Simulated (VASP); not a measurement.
CuO, 2 atoms in the cell. The typed cell holds 2 atoms: a = 2.993 Å, b = 2.993 Å, c = 2.993 Å, α = 60.00°, β = 60.00°, γ = 60.00°. 

| Item | Value |
| --- | --- |
| Program | VASP 6.6.1 |
| Task | single point |
| Functional | PBE |
| Potentials or basis | VASP PAW PBE potentials, release 64 (Cu_sv_GW, O) |
| Cutoff | 820 eV |
| k mesh | 15 × 15 × 15 |
| Occupations | fermi-dirac, width 0.05 eV |
| Spin | no spin polarisation |
| Dipole correction | no |
| Further INCAR settings | ALGO = Normal; EDIFF = 1e-06; NBANDS = 20 |

Potentials or basis: VASP PAW PBE potentials, release 64 (Cu_sv_GW, O).

Launch:

```sh
$ cat potpaw_PBE.64/Cu_sv_GW/POTCAR potpaw_PBE.64/O/POTCAR > POTCAR
$ mpirun -np 1 vasp_std > vasp.out
```

Hardware: 1 thread of Intel(R) Xeon(R) 6975P-C (Granite Rapids), on a shared host.

Problem. Estimate the wall time of this run.

Solution. Wall time 9.5 min on 1 thread of Intel(R) Xeon(R) 6975P-C (Granite Rapids), with other jobs on the host, peak memory 1.4 GiB. Counts: scf iterations 13, k points 1688.
